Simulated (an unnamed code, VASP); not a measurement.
**Two plane-wave programs on Ba2Al**

```
CELL_PARAMETERS angstrom
0.00000 5.01886 5.01886
5.01886 0.00000 5.01886
5.01886 5.01886 0.00000
ATOMIC_POSITIONS crystal
Ba 0.12500 0.12500 0.12500
Ba 0.62500 0.12500 0.12500
Ba 0.12500 0.12500 0.62500
Ba 0.12500 0.62500 0.12500
Al 0.50000 0.50000 0.50000
Al 0.75000 0.75000 0.75000
```

Alike in both runs: functional PBE; k mesh 8 × 8 × 8; occupations gaussian, width 0.1 eV; no spin polarisation.

The unnamed code relaxed the structure, and its values are those at the end. VASP's run is a single point on that final structure, the one shown.

```csv
,VASP,unnamed code
version,VASP 6.6.1,unnamed code
potentials or method,"VASP PAW PBE potentials, release 64 (Ba_sv, Al)","scalar-relativistic, plane waves, PAW"
plane-wave cutoff (eV),520,420
valence electrons in the cell,46,46
```

VASP gave:

| Quantity | Value |
| --- | --- |
| gap on the k mesh at the Fermi level (eV) | none |
| pressure (GPa) | 0.4 |

Q: Which values does the unnamed code return?

A: gap on the k mesh at the Fermi level (eV): none; pressure (GPa): 0.0.

A gap of «none» marks a metal or a gap that the smearing closes. The functional is the same, so the differences come from potentials, cutoffs and numerics.

Neither program's run includes spin-orbit coupling.

Run times:

- unnamed code: 54 s of wall time on 1 thread of an Intel Xeon Platinum 8488C (Sapphire Rapids), started by `dft run input.yaml --threads 1 --pin off --max-ram 2560MiB --backend cpu --events-out ev --progress --plain --runs-dir out`.

Each run was timed once on a shared host, so it is rough. The unnamed code's time covers its whole relaxation, of 4 steps. The unnamed code was a development build. These times show the scale of the cost.
